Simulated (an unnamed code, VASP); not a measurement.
## BeNb2CuAg12 in VASP and in the unnamed code

The input INCAR:

```
PREC     = Accurate       # precision mode
ENCUT    = 520            # plane-wave cutoff, eV
EDIFF    = 1E-6           # SCF threshold, eV
ISMEAR   = -1             # smearing method
SIGMA    = 0.1818         # smearing width, eV
LREAL    = Auto         
LASPH    = True           # aspherical terms in the spheres
NELM     = 80             # most SCF steps
ALGO     = Normal         # electronic algorithm
ISIF     = 2              # what is computed and relaxed
LWAVE    = False          # write WAVECAR
LCHARG   = False          # write CHGCAR
GGA      = PE             # functional
NBANDS   = 100            # bands
LUSENCCL = False
```

Contents of KPOINTS:

```
Automatic mesh
0
Gamma
  4 4 4
```

File POSCAR:

```
BeNb2CuAg12
1.0
    6.5133610000     -0.3026030000     -0.0497390000
   -0.3026030000      6.2459810000     -0.0287500000
   -0.0497390000     -0.0287500000      6.5065590000
Ag Nb Be Cu
12 2 1 1
Direct
    0.5503991851      0.4721743166      0.8294264305
    0.2650360129      0.1311033237      0.6189533329
    0.5377124556      0.8895212206      0.3697052556
    0.0837490977      0.3613244203      0.2829117389
    0.7587800587      0.0865426636      0.0114724815
    0.0561059628      0.8826224509      0.8794892959
    0.8340575595      0.1655439384      0.5963326008
    0.0826601535      0.4461201092      0.8607726039
    0.7791957294      0.5678632184      0.1436861180
    0.8191168530      0.6542687159      0.5723049034
    0.4922794176      0.4117440166      0.3463184442
    0.4786174631      0.8796641009      0.7705462226
    0.0281128638      0.9373610418      0.3049455330
    0.3629748780      0.1159213109      0.0975195802
    0.3123932257      0.6911222631      0.0922152346
    0.2485744984      0.6524303375      0.5480911576
```

Input for the unnamed code:

```yaml
crystal:
  lattice:
    - [6.513361, -0.302603, -0.049739]
    - [-0.302603, 6.245981, -0.02875]
    - [-0.049739, -0.02875, 6.506559]
  atoms:
    - { symbol: Ag, position: [0.5503991851, 0.4721743166, 0.8294264305] }
    - { symbol: Ag, position: [0.2650360129, 0.1311033237, 0.6189533329] }
    - { symbol: Ag, position: [0.5377124556, 0.8895212206, 0.3697052556] }
    - { symbol: Ag, position: [0.0837490977, 0.3613244203, 0.2829117389] }
    - { symbol: Ag, position: [0.7587800587, 0.0865426636, 0.0114724815] }
    - { symbol: Ag, position: [0.0561059628, 0.8826224509, 0.8794892959] }
    - { symbol: Ag, position: [0.8340575595, 0.1655439384, 0.5963326008] }
    - { symbol: Ag, position: [0.0826601535, 0.4461201092, 0.8607726039] }
    - { symbol: Ag, position: [0.7791957294, 0.5678632184, 0.143686118] }
    - { symbol: Ag, position: [0.819116853, 0.6542687159, 0.5723049034] }
    - { symbol: Ag, position: [0.4922794176, 0.4117440166, 0.3463184442] }
    - { symbol: Ag, position: [0.4786174631, 0.8796641009, 0.7705462226] }
    - { symbol: Nb, position: [0.0281128638, 0.9373610418, 0.304945533] }
    - { symbol: Nb, position: [0.362974878, 0.1159213109, 0.0975195802] }
    - { symbol: Be, position: [0.3123932257, 0.6911222631, 0.0922152346] }
    - { symbol: Cu, position: [0.2485744984, 0.6524303375, 0.5480911576] }
basis:
  ecutwfc: 420
kpoints:
  mp_grid: { grid: [4, 4, 4] }
hamiltonian:
  xc: pbe
scf:
  occupations: { method: fermi_dirac, width: 0.1818 }
output:
  forces: true
  stress: true
  eigenvalues: true
  populations: true
  write_density: true
  write_potential: true
  elf: true
  volumetric_format: npy
```

Alike in both runs: task single point; functional PBE; k mesh 4 × 4 × 4; occupations fermi-dirac, width 0.1818 eV; no spin polarisation.

|  | VASP | unnamed code |
| --- | --- | --- |
| version | VASP 6.6.1 | unnamed code |
| potentials or method | VASP PAW PBE potentials, release 64 (Ag, Nb_sv, Be, Cu) | scalar-relativistic, plane waves, PAW |
| plane-wave cutoff (eV) | 520 | 420 |
| valence electrons in the cell | 171 | 275 |

VASP gave:

```
gap on the k mesh at the Fermi level (eV) : none
rms of the force components (eV/Å)        : 1.068
```

Q: What did the unnamed code give for the same quantities?

A: gap on the k mesh at the Fermi level (eV): none; rms of the force components (eV/Å): 1.076.

Atom by atom the forces differ by 0.011 eV/Å (rms over components). A gap of «none» marks a metal or a gap that the smearing closes. VASP's potentials hold 171 valence electrons a cell and the unnamed code's 275, so a difference there can come from the potentials and not from the codes.

How long it took:

- unnamed code: 134 s of wall time on 2 threads of an Arm Neoverse V2, started by `dft run input.yaml --threads 2 --pin off --max-ram 5120MiB --backend cpu --events-out ev --progress --plain --runs-dir out`.

Each run was timed once on a shared host, so it is rough. A time includes anything else that the run computed. The unnamed code was a development build.
